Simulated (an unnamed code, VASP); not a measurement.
# As in VASP and in the unnamed code

File INCAR:

```
ALGO     = Normal         # electronic algorithm
EDIFF    = 1E-6           # SCF threshold, eV
ENCUT    = 520            # plane-wave cutoff, eV
GGA      = CA             # functional
ISIF     = 2              # what is computed and relaxed
ISMEAR   = -1             # smearing method
LASPH    = True           # aspherical terms in the spheres
LCHARG   = False          # write CHGCAR
LREAL    = False          # projectors in reciprocal space
LWAVE    = False          # write WAVECAR
NBANDS   = 14             # bands
NELM     = 100            # most SCF steps
PREC     = Accurate       # precision mode
SIGMA    = 0.1            # smearing width, eV
```

KPOINTS

```
k-points
0
Gamma
  9 9 13
```

Contents of POSCAR:

```
As
1.0
    4.6215557667      0.0000000000      0.0000000000
   -2.3107778834      4.0023846990      0.0000000000
    0.0000000000      0.0000000000      2.6896366039
As
3
Direct
    1.0000000000      1.0000000000      0.0000000000
    0.3333333333      0.6666666667      0.5000000000
    0.6666666667      0.3333333333      0.5000000000
```

Input for the unnamed code:

```yaml
crystal:
  lattice:
    - [4.6215557667, 0.0, 0.0]
    - [-2.3107778834, 4.002384699, 0.0]
    - [0.0, 0.0, 2.6896366039]
  atoms:
    - { symbol: As, position: [1.0, 1.0, 0.0] }
    - { symbol: As, position: [0.3333333333, 0.6666666667, 0.5] }
    - { symbol: As, position: [0.6666666667, 0.3333333333, 0.5] }
hamiltonian:
  xc: lda
  pseudopotentials:
    kind: paw
    paw:
      As: "pseudopotentials/As.paw"
basis:
  ecutwfc: 420
  fft_grid_basis: typed
kpoints:
  mp_grid: { grid: [9, 9, 13], shift: [0, 0, 0] }
magnetization:
  spin_polarized: false
scf:
  occupations: { method: fermi_dirac, width: 0.1 }
  lower_state_search: "off"
output:
  stress: true
  write_density: true
  write_potential: true
  elf: true
  volumetric_format: npy
```

Alike in both runs: task single point; functional LDA; k mesh 9 × 9 × 13; occupations fermi-dirac, width 0.1 eV; no spin polarisation.

|  | VASP | unnamed code |
| --- | --- | --- |
| version | VASP 6.6.1 | unnamed code |
| potentials or method | VASP PAW LDA potentials, release 64 (As), cutoff 520 eV | plane waves (420 eV) with PAW, scalar-relativistic |
| valence electrons in the cell | 15 | 45 |

VASP gave:

```
pressure (GPa)                                                : 10.4
traceless stress, the component that is largest in VASP (GPa) : 3.66
```

Question: Estimate the unnamed code's values.

Answer: Pressure (GPa): 9.8; traceless stress, the component that is largest in VASP (GPa): 3.60.

LDA's correlation is that of Perdew and Zunger in VASP and of Perdew and Wang (1992) in the unnamed code. VASP's potentials hold 15 valence electrons a cell and the unnamed code's 45, so a difference there can come from the potentials and not from the codes.

Time and hardware:

|  | VASP | unnamed code |
| --- | --- | --- |
| wall time | not given | 3.8 s |
| run on | 1 core | 2 threads |
| processor | Intel Xeon Platinum 8559C (Emerald Rapids) | Intel Xeon Platinum 8488C (Sapphire Rapids) |
| launch command | `mpirun -np 1 vasp_std > vasp.out` | not recorded |

Each run was timed once on a host shared with other jobs, which can slow it. A run may also have computed things that aren't shown. The unnamed code was a development build.
